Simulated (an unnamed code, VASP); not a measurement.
## Two plane-wave programs on Li2O

```
Li O
1.0
     0.00000    2.25509    2.25509
     2.25509    0.00000    2.25509
     2.25509    2.25509    0.00000
Li O
2 1
Direct
  0.26725 0.23275 0.23275
  0.76725 0.73275 0.73275
  0.98503 0.01497 0.01497
```

Change from the starting cell: mode 4 frozen in at -0.080 Å, equal normal strain along x, y and z -0.0250.

Alike in both runs: task single point; functional PBE; k mesh 8 × 8 × 8; occupations gaussian, width 0.05 eV; no spin polarisation.

|  | VASP | unnamed code |
| --- | --- | --- |
| version | VASP 6.6.1 | unnamed code |
| potentials or method | VASP PAW PBE potentials, release 64 (Li_sv, O), cutoff 750 eV | scalar-relativistic, plane waves, PAW |
| valence electrons in the cell | 12 | 12 |

VASP gave:

```
gap on the k mesh at the Fermi level (eV)                     : 5.05
least direct gap on the mesh (eV)                             : 5.75
pressure (GPa)                                                : 8.2
traceless stress, the component that is largest in VASP (GPa) : -0.97
rms of the force components (eV/Å)                            : 0.394
```

Task: What did the unnamed code give for the same quantities?

Result: gap on the k mesh at the Fermi level (eV): 5.07; least direct gap on the mesh (eV): 5.75; pressure (GPa): 8.3; traceless stress, the component that is largest in VASP (GPa): -0.91; rms of the force components (eV/Å): 0.379.

Atom by atom the forces differ by 0.016 eV/Å (rms over components). With one functional, cell and mesh, what is left measures potentials, basis and numerics.

How long it took:

|  | VASP | unnamed code |
| --- | --- | --- |
| wall time | not given | 1.4 s |
| run on | 1 core | 1 thread |
| processor | Intel Xeon 6975P-C (Granite Rapids) | Arm Neoverse V2 |
| launch command | `mpirun -np 1 vasp_std > vasp.out` | `dft run input.yaml --threads 1 --pin off --max-ram 2048MiB --backend cpu --events-out ev --progress --plain --runs-dir out` |

Each time is that of a single run on a shared host, so it is rough. A run may also have computed things that aren't shown. The unnamed code was a development build. These times show the scale of the cost.
